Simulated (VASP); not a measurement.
Wanted: the native input for a VASP 6.6.1 run.

| Item | Value |
| --- | --- |
| Task | relaxation of the atoms |
| Functional | r2SCAN |
| Potentials or basis | VASP PAW PBE potentials, release 64 (F, K_sv) |
| Cutoff | 520 eV |
| k mesh | 9 × 9 × 1 |
| Occupations | gaussian, width 0.05 eV |
| Spin | no spin polarisation |
| Dipole correction | yes |
| Further INCAR settings | ALGO = Normal; EDIFF = 1e-07; IBRION = 2; EDIFFG = -0.02; NSW = 80 |

K4F5, a slab with vacuum:

```
F K
1.0
     3.76004    0.00000    0.00000
    -1.88002    3.25629    0.00000
     0.00000    0.00000   27.28023
F K
5 4
Cartesian
  0.0000 2.1709 7.5000
  0.0000 0.0000 10.5701
  1.8800 1.0854 13.6401
  0.0000 2.1709 16.7102
  0.0000 0.0000 19.7802
  1.8800 1.0854 9.0350
  0.0000 2.1709 12.1051
  0.0000 0.0000 15.1751
  1.8800 1.0854 18.2452
```

These files were run (other wordings do the same):

POSCAR

```
K4F5
1.0
    3.7600372756      0.0000000000      0.0000000000
   -1.8800186378      3.2562877999      0.0000000000
    0.0000000000      0.0000000000     27.2802303188
F K
5 4
Direct
    0.3333333333      0.6666666667      0.2749243651
    0.0000000000      0.0000000000      0.3874621825
    0.6666666667      0.3333333333      0.5000000000
    0.3333333333      0.6666666667      0.6125378175
    0.0000000000      0.0000000000      0.7250756349
    0.6666666667      0.3333333333      0.3311932738
    0.3333333333      0.6666666667      0.4437310913
    0.0000000000      0.0000000000      0.5562689087
    0.6666666667      0.3333333333      0.6688067262
```

INCAR.step1

```
PREC = Accurate
ENCUT = 520
ISMEAR = 0
SIGMA = 0.05
LREAL = False
LASPH = True
NELM = 100
LDIPOL = True
IDIPOL = 3
DIPOL = 0.5 0.5 0.500
GGA = PE
ALGO = Normal
EDIFF = 1E-4
LWAVE = True
LCHARG = False
KPAR = 4
```

INCAR.step2

```
PREC = Accurate
ENCUT = 520
EDIFF = 1E-7
ISMEAR = 0
SIGMA = 0.05
LREAL = False
LASPH = True
NELM = 100
ALGO = Normal
ISIF = 2
LWAVE = False
LCHARG = False
LDIPOL = True
IDIPOL = 3
DIPOL = 0.5 0.5 0.500
METAGGA = R2SCAN
LMIXTAU = True
IBRION = 2
NSW = 80
EDIFFG = -0.02
ISTART = 1
KPAR = 4
```

KPOINTS

```
Automatic mesh
0
Gamma
  9 9 1
```

Potentials or basis: VASP PAW PBE potentials, release 64 (F, K_sv).

Command:

```bash
$ cat potpaw_PBE.64/F/POTCAR potpaw_PBE.64/K_sv/POTCAR > POTCAR
$ cp INCAR.step1 INCAR
$ mpirun -np 4 vasp_std > vasp.out
$ cp INCAR.step2 INCAR
$ mpirun -np 4 vasp_std > vasp.out
```

Results of the run:

| Property | Result |
| --- | --- |
| Energy gained by relaxing | 23.8 meV/atom |
| Ionic steps | 11 |
| Largest force after relaxing | 0.018 eV/Å |
| Band gap on the k mesh | zero (an odd number of electrons rules out a gap without spin polarisation) |

Caveat: the PAW data sets were made with another functional, which shifts forces and pressure a little; an odd number of electrons without spin polarisation forces a metal; a magnetic or distorted state may lie lower.

It took 80 min on 4 MPI ranks on Intel(R) Xeon(R) Platinum 8488C (Sapphire Rapids) (shared host), peak memory 0.58 GiB a rank.
